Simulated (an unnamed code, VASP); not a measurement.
**One calculation of TeW, two programs**

```xyz
2
Lattice="3.6651 0.0000 0.0000 -1.8326 3.1741 0.0000 0.0000 0.0000 3.5763" Properties=species:S:1:pos:R:3 pbc="T T T"
Te    0.0000    0.0000    0.0000
W     1.8326    1.0580    1.7881
```

Change from the starting cell: species swapped into the WC type (P-6m2, No. 187).

Alike in both runs: functional PBE; k mesh 6 × 6 × 6; occupations gaussian, width 0.2 eV; no spin polarisation.

The unnamed code relaxed the structure, and its values are those at the end. VASP's run is a single point on that final structure, the one shown.

|  | VASP | unnamed code |
| --- | --- | --- |
| version | VASP 6.6.1 | unnamed code |
| potentials or method | VASP PAW PBE potentials, release 64 (Te, W_sv) | scalar-relativistic, plane waves, PAW |
| plane-wave cutoff (eV) | 500 | 420 |
| valence electrons in the cell | 20 | 30 |

```tsv
	VASP	unnamed code	unnamed code less VASP
gap on the k mesh at the Fermi level (eV)	none	none	-
pressure (GPa)	-0.1	-0.1	+0.01
```

A gap of «none» marks a metal or a gap that the smearing closes. VASP's potentials hold 20 valence electrons a cell and the unnamed code's 30, so a difference there can come from the potentials and not from the codes.

Neither program's run includes spin-orbit coupling.

Cost of the runs:

- unnamed code: 5.3 s of wall time on 1 thread of an Intel Xeon 6975P-C (Granite Rapids), started by `dft run input.yaml --threads 1 --pin off --max-ram 2560MiB --backend cpu --events-out ev --progress --plain --runs-dir out`.

Each time is that of a single run on a host shared with other jobs, which can slow it. The unnamed code's time covers its whole relaxation, of 4 steps. The unnamed code was a development build.
